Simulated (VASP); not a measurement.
Input of a VASP 6.6.1 run:

INCAR

```
SYSTEM = Zr2WCSe2O2
PREC     = Accurate       ! precision mode
ENCUT    = 520            ! plane-wave cutoff, eV
EDIFF    = 1E-6           ! SCF threshold, eV
ISMEAR   = 0              ! smearing method
SIGMA    = 0.04           ! smearing width, eV
LREAL    = .False.        ! projectors in reciprocal space
LASPH    = .True.         ! aspherical terms in the spheres
NELM     = 120            ! most SCF steps
ALGO     = Normal         ! electronic algorithm
ISIF     = 2              ! what is computed and relaxed
LWAVE    = .False.        ! write WAVECAR
LCHARG   = .False.        ! write CHGCAR
LDIPOL   = .True.       
IDIPOL   = 3            
DIPOL    = 0.5 0.5 0.522
GGA      = PS             ! functional
IVDW     = 12             ! dispersion correction
NBANDS   = 43             ! bands
GGA_COMPAT= .False.      
NELMDL   = -8
```

The input KPOINTS:

```
Automatic mesh
0
Gamma
  12 12 1
  0 0 0
```

Contents of POSCAR:

```
Zr2WCSe2O2
1.0
    3.2526156869      0.0000000000      0.0000000000
   -1.6263078435      2.8168478136      0.0000000000
    0.0000000000      0.0000000000     26.1600000000
Se W O Zr C
2 1 2 2 1
Direct
    0.6666666667      0.3333333333      0.2881915007
    0.6666666667      0.3333333333      0.4162024393
    0.3333333333      0.6666666667      0.3522355384
    0.6666666667      0.3333333333      0.5364529398
    0.3333333333      0.6666666667      0.7128967191
    0.3333333333      0.6666666667      0.5715736055
    0.6666666667      0.3333333333      0.6775619679
    0.0000000000      0.0000000000      0.6245488980
```

Potentials or basis: VASP PAW PBE potentials, release 64 (Se, W_sv, O, Zr_sv, C).

Command:

```sh
$ cat potpaw_PBE.64/Se/POTCAR potpaw_PBE.64/W_sv/POTCAR potpaw_PBE.64/O/POTCAR potpaw_PBE.64/Zr_sv/POTCAR potpaw_PBE.64/C/POTCAR > POTCAR
$ mpirun -np 1 vasp_std > vasp.out
```

Problem. Predict the dispersion energy per atom.

Solution. -0.273 eV.

Problem. What does it give for the largest force?

Solution. 0.068 eV/Å.

Problem. Predict the band gap on the k mesh.

Solution. 0.19 eV, indirect (least direct gap 1.00 eV).

Forces in eV/Å, atoms in the order of the input:
```
Se   0.000  0.000 -0.068
Se   0.000  0.000  0.057
W    0.000  0.000  0.007
O    0.000  0.000  0.025
O    0.000  0.000  0.055
Zr   0.000  0.000 -0.058
Zr   0.000  0.000 -0.057
C    0.000  0.000  0.040
```

Caveat: the PAW data sets were made with another functional, which shifts forces and pressure a little; spin-orbit coupling is left out, which moves the levels of the heavy elements.

Cost: the PBEsol+D3(BJ) single point behind this (8 atoms in its input) took 14 min (wall time) on one MPI rank of Intel Xeon 8259CL. The host was shared with other jobs, which can slow a run.
